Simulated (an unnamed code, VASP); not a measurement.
**Al2Ru: VASP beside the unnamed code**

File INCAR:

```
SYSTEM = Al2Ru
ALGO = Normal
EDIFF = 1E-6
ENCUT = 520
GGA = PS
ISIF = 2
ISMEAR = -1
LASPH = .TRUE.
LCHARG = .FALSE.
LREAL = .FALSE.
LWAVE = .FALSE.
NBANDS = 17
NELM = 100
PREC = Accurate
SIGMA = 0.1
```

File KPOINTS:

```
k-points
0
G
  15 15 15
  0 0 0
```

Contents of POSCAR:

```
Al2Ru
1.0
   -1.5604216200      1.5604216200      4.2218055900
    1.5604216200     -1.5604216200      4.2218055900
    1.5604216200      1.5604216200     -4.2218055900
Al Ru
2 1
Direct
    0.6592021900      0.6592021900      0.0000000000
    0.3407978100      0.3247764990     -0.0160213110
    0.0000000000      0.0000000000      0.0000000000
```

Input for the unnamed code:

```yaml
crystal:
  lattice:
    - [-1.56042162, 1.56042162, 4.22180559]
    - [1.56042162, -1.56042162, 4.22180559]
    - [1.56042162, 1.56042162, -4.22180559]
  atoms:
    - { symbol: Al, position: [0.65920219, 0.65920219, 0.0] }
    - { symbol: Al, position: [0.34079781, 0.32477649904174755, -0.016021310958252426] }
    - { symbol: Ru, position: [0.0, 0.0, 0.0] }
basis:
  ecutwfc: 550.0
kpoints:
  mp_grid:
    grid: [15, 15, 15]
    shift: [0.0, 0.0, 0.0]
hamiltonian:
  xc: pbesol
scf:
  occupations:
    method: fermi_dirac
output:
  forces: true
```

Alike in both runs: task single point; functional PBEsol; k mesh 15 × 15 × 15; no spin polarisation.

|  | VASP | unnamed code |
| --- | --- | --- |
| version | VASP 6.6.1 | unnamed code |
| potentials or method | VASP PAW PBE potentials, release 64 (Al, Ru_pv), cutoff 520 eV | plane waves, PAW |
| occupations | fermi-dirac, width 0.1 eV | fermi-dirac |
| valence electrons in the cell | 20 | 22 |

The unnamed code gave:

| Item | Value |
| --- | --- |
| rms of the force components (eV/Å) | 0.160 |

**Question.** Which values does VASP return?

**Answer.** rms of the force components (eV/Å): 0.161.

VASP's potentials were made for PBE, not for PBEsol. Atom by atom the forces differ by 0.001 eV/Å (rms over components). VASP's potentials hold 20 valence electrons a cell and the unnamed code's 22, so a difference there can come from the potentials and not from the codes.
